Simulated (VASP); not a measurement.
# Mg12Cu (a cell with a defect) in VASP: relaxation of the atoms with PBE+D3(BJ)

Aim: the relaxation of the atoms of Mg12Cu (a cell with a defect) with PBE+D3(BJ).

All numbers are computed with VASP 6.6.1; they aren't measurements. Logs are shortened: lines on timing, memory, paths and dates and some standing lists are left out, and cuts for length are marked.

## Step 1: The cell of the first run

The cell holds a defect, 13 atoms: a = 6.420 Å, b = 9.630 Å, c = 5.213 Å, α = 90.00°, β = 90.00°, γ = 120.00°.

## Step 2: Relaxation of the atoms, PBE+D3(BJ)

File INCAR:

```
SYSTEM = Mg12Cu
ALGO = Normal ; EDIFF = 1E-7
EDIFFG = -0.03 ; ENCUT = 520
GGA = PE ; IBRION = 2
ISIF = 2 ; ISMEAR = -1
IVDW = 12 ; LASPH = .True.
LCHARG = .False. ; LREAL = .False.
LWAVE = .False. ; NELM = 100
NSW = 80 ; PREC = Accurate
SIGMA = 0.05
```

File KPOINTS:

```
k-points
0
Gamma
  3 2 3
  0 0 0
```

File POSCAR:

```
Mg12Cu
1.0
    6.4200000000      0.0000000000      0.0000000000
   -4.8150000000      8.3398250000      0.0000000000
    0.0000000000      0.0000000000      5.2130400000
Mg Cu
12 1
Direct
    0.0000000000      0.0000000000      0.0000000000
    0.1666666600      0.2222222100      0.5000000000
   -0.0000000100      0.3333333200      0.0000000000
    0.1666666500      0.5555555300      0.5000000000
   -0.0000000200      0.6666666400      0.0000000000
    0.1666666400      0.8888888500      0.5000000000
    0.5000000000      0.0000000000      0.0000000000
    0.6666666600      0.2222222100      0.5000000000
    0.4999999900      0.3333333200      0.0000000000
    0.6666666500      0.5555555300      0.5000000000
    0.4999999800      0.6666666400      0.0000000000
    0.6666666400      0.8888888500      0.5000000000
    0.0023316300      0.3369707600      0.3735004900
```

Potentials or basis: VASP PAW PBE potentials, release 64 (Mg, Cu).

On the command line:

```console
> cat potpaw_PBE.64/Mg/POTCAR potpaw_PBE.64/Cu/POTCAR > POTCAR
> mpirun -np 1 vasp_std > vasp.out
```

OUTCAR:

```text
SYSTEM = Mg12Cu
   EDIFF = 1E-7
   EDIFFG = -0.03
   ENCUT = 520
   GGA = PE
   IBRION = 2
   ISIF = 2
   ISMEAR = -1
   IVDW = 12
   LASPH = .True.
   LREAL = .False.
   NELM = 100
   NSW = 80
   PREC = Accurate
 IVDW          = 12

 ion  position               nearest neighbor table
   1  0.000  0.000  0.000-   2 3.20   2 3.20  12 3.20  12 3.20   6 3.20   6 3.20   7 3.21   7 3.21
                             9 3.21   3 3.21   5 3.21  11 3.21
   2  0.167  0.222  0.500-  13 1.98   1 3.20   1 3.20   9 3.20   9 3.20   3 3.20   3 3.20   8 3.21
                             8 3.21   4 3.21  10 3.21  12 3.21   6 3.21
   3  1.000  0.333  0.000-  13 1.95   4 3.20   4 3.20   8 3.20   8 3.20   2 3.20   2 3.20   9 3.21
                             9 3.21  11 3.21   7 3.21   5 3.21   1 3.21
   4  0.167  0.556  0.500-  13 1.94   3 3.20   3 3.20  11 3.20  11 3.20   5 3.20   5 3.20  10 3.21
                            10 3.21   2 3.21  12 3.21   6 3.21   8 3.21
   5  1.000  0.667  0.000-   6 3.20   6 3.20  10 3.20  10 3.20   4 3.20   4 3.20  11 3.21  11 3.21
                             9 3.21   3 3.21   1 3.21   7 3.21
   6  0.167  0.889  0.500-   5 3.20   5 3.20   7 3.20   7 3.20   1 3.20   1 3.20  12 3.21  12 3.21
                            10 3.21   4 3.21   8 3.21   2 3.21
   7  0.500  0.000  0.000-   8 3.20   8 3.20   6 3.20   6 3.20  12 3.20  12 3.20   1 3.21   1 3.21
                             3 3.21   9 3.21  11 3.21   5 3.21
   8  0.667  0.222  0.500-  13 1.98   7 3.20   7 3.20   3 3.20   3 3.20   9 3.20   9 3.20   2 3.21
                             2 3.21  10 3.21   4 3.21   6 3.21  12 3.21
   9  0.500  0.333  0.000-  10 3.20  10 3.20   2 3.20   2 3.20   8 3.20   8 3.20   3 3.21   3 3.21
                             1 3.21   5 3.21   7 3.21  11 3.21
  10  0.667  0.556  0.500-   9 3.20   9 3.20   5 3.20   5 3.20  11 3.20  11 3.20   4 3.21   4 3.21
                             8 3.21   6 3.21  12 3.21   2 3.21
  11  0.500  0.667  0.000-  12 3.20  12 3.20   4 3.20   4 3.20  10 3.20  10 3.20   5 3.21   5 3.21
                             3 3.21   9 3.21   7 3.21   1 3.21
  12  0.667  0.889  0.500-  11 3.20  11 3.20   1 3.20   1 3.20   7 3.20   7 3.20   6 3.21   6 3.21
                             4 3.21  10 3.21   2 3.21   8 3.21
  13  0.002  0.337  0.374-   4 1.94   3 1.95   8 1.98   2 1.98

  LATTYP: Found a simple monoclinic cell.
 ALAT       =     6.4200000000
 B/A-ratio  =     0.8120000000
 C/A-ratio  =     1.3228757108
 COS(beta)  =    -0.1889822286

  Lattice vectors:

 A1 = (   6.4200000000,   0.0000000000,   0.0000000000)
 A2 = (   0.0000000000,   0.0000000000,   5.2130400000)
 A3 = (  -1.6050000000,  -8.3398250000,   0.0000000000)

Analysis of symmetry for initial positions (statically):
=====================================================================
 Subroutine PRICEL returns:
 Original cell was already a primitive cell.

 Routine SETGRP: Setting up the symmetry group for a
 simple monoclinic supercell.

 Subroutine GETGRP returns: Found  1 space group operations
 (whereof  1 operations were pure point group operations)
 out of a pool of  4 trial point group operations.

The static configuration has the point symmetry C_1 .

Analysis of symmetry for dynamics (positions and initial velocities):
=====================================================================
 Subroutine PRICEL returns:
 Original cell was already a primitive cell.

 Routine SETGRP: Setting up the symmetry group for a
 simple monoclinic supercell.

 Subroutine GETGRP returns: Found  1 space group operations
 (whereof  1 operations were pure point group operations)
 out of a pool of  4 trial point group operations.

The dynamic configuration has the point symmetry C_1 .

 Subroutine INISYM returns: Found  1 space group operations
 (whereof  1 operations are pure point group operations),
 and found     1 'primitive' translations

----------------------------------------------------------------------------------------

                                     Primitive cell

  volume of cell :     279.1149

  direct lattice vectors                    reciprocal lattice vectors
     6.420000000  0.000000000  0.000000000     0.155763240  0.089929945  0.000000000
    -4.815000000  8.339825000  0.000000000     0.000000000  0.119906593  0.000000000
[... 55 lines left out ...]
     0.000000000  0.000000000  0.000000000

 -----------------------------------------------------------------------------
|                                                                             |
|           W    W    AA    RRRRR   N    N  II  N    N   GGGG   !!!           |
|           W    W   A  A   R    R  NN   N  II  NN   N  G    G  !!!           |
|           W    W  A    A  R    R  N N  N  II  N N  N  G       !!!           |
|           W WW W  AAAAAA  RRRRR   N  N N  II  N  N N  G  GGG   !            |
|           WW  WW  A    A  R   R   N   NN  II  N   NN  G    G                |
|           W    W  A    A  R    R  N    N  II  N    N   GGGG   !!!           |
|                                                                             |
|     Your reciprocal lattice and k-lattice belong to different lattice       |
|     classes:                                                                |
|                                                                             |
|        The reciprocal lattice is simple monoclinic,                         |
|        whereas your k-lattice is hexagonal.                                 |
|                                                                             |
|     Results are often still useful ...                                      |
|                                                                             |
 -----------------------------------------------------------------------------

 Subroutine IBZKPT returns following result:
 ===========================================

 Found     10 irreducible k-points:

 Following reciprocal coordinates:
            Coordinates               Weight
  0.000000  0.000000  0.000000      1.000000
  0.333333  0.000000  0.000000      2.000000
  0.000000  0.500000  0.000000      1.000000
  0.333333  0.500000  0.000000      2.000000
  0.000000  0.000000  0.333333      2.000000
  0.333333  0.000000  0.333333      2.000000
 -0.333333  0.000000  0.333333      2.000000
  0.000000  0.500000  0.333333      2.000000
  0.333333  0.500000  0.333333      2.000000
 -0.333333  0.500000  0.333333      2.000000
   k-points           NKPTS =     10   k-points in BZ     NKDIM =     10   number of bands    NBANDS=     24
   number of dos      NEDOS =    301   number of ions     NIONS =     13
   total plane-waves  NPLWV = 138240
   dimension x,y,z NGX =    48 NGY =   72 NGZ =   40
   dimension x,y,z NGXF=    96 NGYF=  144 NGZF=   80
   ions per type =              12   1
   NGX,Y,Z   is equivalent  to a cutoff of  12.43, 12.43, 12.76 a.u.
   NGXF,Y,Z  is equivalent  to a cutoff of  24.86, 24.86, 25.51 a.u.
 SYSTEM =  Mg12Cu
   PREC   = accura    normal or accurate (medium, high low for compatibility)
   ISTART =      0    job   : 0-new  1-cont  2-samecut
   ICHARG =      2    charge: 1-file 2-atom 10-const
   ISPIN  =      1    spin polarized calculation?
   LNONCOLLINEAR =      F non collinear calculations
   LSORBIT =      F    spin-orbit coupling
   LASPH  =      T    aspherical Exc in radial PAW
   ENCUT  =  520.0 eV  38.22 Ry    6.18 a.u.  11.94 17.91  9.69*2*pi/ulx,y,z
   NELM   =    100;   NELMIN=  2; NELMDL= -5     # of ELM steps
   EDIFF  = 0.1E-06   stopping-criterion for ELM
   LREAL  =      F    real-space projection
   EDIFFG = -.3E-01   stopping-criterion for IOM
   NSW    =     80    number of steps for IOM
   IBRION =      2    ionic relax: 0-MD 1-quasi-New 2-CG
   NFREE  =      1    steps in history (QN), initial steepest desc. (CG)
   ISIF   =      2    stress and relaxation
   ISYM   =      2    0-nonsym 1-usesym 2-fastsym
   POTIM  = 0.5000    time-step for ionic-motion
   TEBEG  =    0.0;   TEEND  =   0.0 temperature during run
   PSTRESS=    0.0 pullay stress
   NELECT =      35.0000    total number of electrons
   NUPDOWN=      -1.0000    fix difference up-down
   EMIN   =  10.00;   EMAX   =-10.00  energy-range for DOS
   EFERMI =   0.00;   METHOD = LEGACY
   ISMEAR =    -1;   SIGMA  =   0.05  broadening in eV -4-tet -1-fermi 0-gaus
   EFERMI_NEDOS =   21; number of points for ismear=-14 and -15
   IALGO  =     38    algorithm
   IMIX   =      4    mixing-type and parameters
     AMIX     =   0.40;   BMIX     =  1.00
     AMIX_MAG =   1.60;   BMIX_MAG =  1.00
  volume/ion in A,a.u.               =      21.47       144.89
  Fermi-wavevector in a.u.,A,eV,Ry     =   0.819414  1.548467  9.135478  0.671439
  Thomas-Fermi vector in A             =   1.930214
   LORBIT       =      0    0 simple, 1 ext, 2 COOP (PROOUT), +10 PAW based schemes
   GGA     = PE    functional components
   LHFCALC =     F    Hartree Fock is set to
   AEXX    =    0.0000 exact exchange contribution
   IVDW    =    12    specifies the selected vdW correction
   LEPSILON=     F    determine dielectric tensor
   LRPA    =     F    only Hartree local field effects (RPA)
 conjugate gradient relaxation of ions
 non-spin polarized calculation
  energy-cutoff  :      520.00
  volume of cell :      279.11
 maximum number of plane-waves:      7549
   NGX = 23   NGY = 35   NGZ = 19

--------------------------------------- Ionic step        1  -------------------------------------------

 number of electron      34.9999998 magnetization

 Free energy of the ion-electron system (eV)
  ---------------------------------------------------
  ext. energy  EPLUGINS =         0.00000000
  ---------------------------------------------------
  free energy    TOTEN  =       -15.53707436 eV

  energy without entropy =      -15.48092193  energy(sigma->0) =      -15.50899815

------------------------ aborting loop because EDIFF is reached ----------------------------------------

 Edisp (eV)   -3.96442

 E8    (eV) :    -1.7376
[... 138 lines left out ...]
  FREE ENERGIE OF THE ION-ELECTRON SYSTEM (eV)
  ---------------------------------------------------
  free  energy   TOTEN  =       -23.5043642391 eV

  energy  without entropy=      -23.4500077139  energy(sigma->0) =      -23.47718598

[... ionic steps 4 to 46 ...]

--------------------------------------- Ionic step       47  -------------------------------------------

 number of electron      35.0000004 magnetization

------------------------ aborting loop because EDIFF is reached ----------------------------------------
[... 97 lines left out ...]
--------------------------------------- Ionic step       49  -------------------------------------------

 number of electron      34.9999999 magnetization

 Free energy of the ion-electron system (eV)
  ---------------------------------------------------
  ext. energy  EPLUGINS =         0.00000000
  ---------------------------------------------------
  free energy    TOTEN  =       -20.52190923 eV

  energy without entropy =      -20.46205391  energy(sigma->0) =      -20.49198157

 E-fermi :   2.9155     XC(G=0):  -8.7511

 val. band max:        2.8557000237   @ k =   0.0000   0.5000   0.3333
 cond. band min:       2.9304763588   @ k =   0.0000   0.5000   0.0000
 fundamental gap:      0.0747763350
 Fermi energy:         2.9154587123

 k-point     1 :       0.0000    0.0000    0.0000
  band No.  band energies     occupation
      1      -4.2208      2.00000
      2      -2.1554      2.00000
      3      -1.9652      2.00000
      4      -0.7979      2.00000
      5      -0.5421      2.00000
      6      -0.4801      2.00000
[... 303 lines left out ...]
  FREE ENERGIE OF THE ION-ELECTRON SYSTEM (eV)
  ---------------------------------------------------
  free  energy   TOTEN  =       -24.4815806112 eV

  energy  without entropy=      -24.4217252895  energy(sigma->0) =      -24.45165295

 reached required accuracy - stopping structural energy minimisation
```

Wall time 71 min (1 thread of Intel Xeon 8259CL, shared host); peak memory 0.39 GiB.

What came out:

```yaml
Free_energy: -24.4816 eV
Energy_gained_by_relaxing: 383.1 meV/atom
Ionic_steps: 49
Pressure_after_relaxing: -0.3 GPa
Largest_force_after_relaxing: 0.027 eV/Å
Band_gap_on_the_k_mesh: zero (an odd number of electrons rules out a gap without spin polarisation)
Dispersion_energy_per_atom: -0.305 eV
```

Forces in eV/Å, atoms in the order of the input:
```
Mg  -0.001  0.008  0.015
Mg   0.010  0.006 -0.005
Mg  -0.014  0.007  0.007
Mg   0.017  0.007  0.011
Mg   0.019  0.002  0.008
Mg  -0.011 -0.017  0.018
Mg  -0.017  0.011 -0.012
Mg   0.004  0.003  0.000
Mg  -0.002 -0.006  0.008
Mg   0.005 -0.026  0.004
Mg   0.008  0.008 -0.021
Mg  -0.002  0.000 -0.017
Cu  -0.016 -0.002 -0.014
```

The path:
```
step  energy change (eV)  largest force (eV/Å)  pressure (GPa)
   1              0.0000                6.2683            5.99
   3             -4.0029                0.9288            1.03
   5             -4.0532                0.5717            0.88
   7             -4.3251                0.7421            0.56
   9             -4.4197                0.2896            0.33
  11             -4.4826                0.2443            0.14
  13             -4.5407                0.1401            0.03
  15             -4.5749                0.1704            0.03
  17             -4.6012                0.3066            0.02
  19             -4.6217                0.4392            0.09
  21             -4.6621                0.2663           -0.01
  23             -4.7173                0.2626           -0.08
  25             -4.7955                0.1740           -0.15
  27             -4.8477                0.1632           -0.15
  29             -4.8755                0.1137           -0.18
  31             -4.8902                0.0919           -0.20
  33             -4.9127                0.1308           -0.21
  35             -4.9374                0.1141           -0.23
  37             -4.9515                0.1159           -0.24
  39             -4.9627                0.0698           -0.26
  41             -4.9681                0.0542           -0.27
  43             -4.9721                0.0505           -0.27
  45             -4.9750                0.0484           -0.27
  47             -4.9778                0.0413           -0.28
  49             -4.9801                0.0271           -0.28
```

Final structure:
```yaml
crystal:
  lattice:
    - [6.42000, 0.00000, 0.00000]
    - [-4.81500, 8.33982, 0.00000]
    - [0.00000, 0.00000, 5.21304]
  atoms:
    - { symbol: Mg, position: [0.02604, 0.99544, 0.98528] }
    - { symbol: Mg, position: [0.15967, 0.24507, 0.42915] }
    - { symbol: Mg, position: [0.98182, 0.29511, 0.90380] }
    - { symbol: Mg, position: [0.25098, 0.60808, 0.60432] }
    - { symbol: Mg, position: [0.98895, 0.66609, 0.02532] }
    - { symbol: Mg, position: [0.16107, 0.87738, 0.49541] }
    - { symbol: Mg, position: [0.49683, 0.96773, 0.99921] }
    - { symbol: Mg, position: [0.60055, 0.18274, 0.49885] }
    - { symbol: Mg, position: [0.52250, 0.32419, 0.00150] }
    - { symbol: Mg, position: [0.69137, 0.54836, 0.53700] }
    - { symbol: Mg, position: [0.47069, 0.62945, 0.09042] }
    - { symbol: Mg, position: [0.70774, 0.90303, 0.50491] }
    - { symbol: Cu, position: [0.94412, 0.42764, 0.29836] }
```

Caveat: the k points lie up to 0.40 Å⁻¹ apart, too coarse for converged energies and pressures of a metal.

The gap in the log of VASP goes by the Fermi energy; the results here count the filled bands.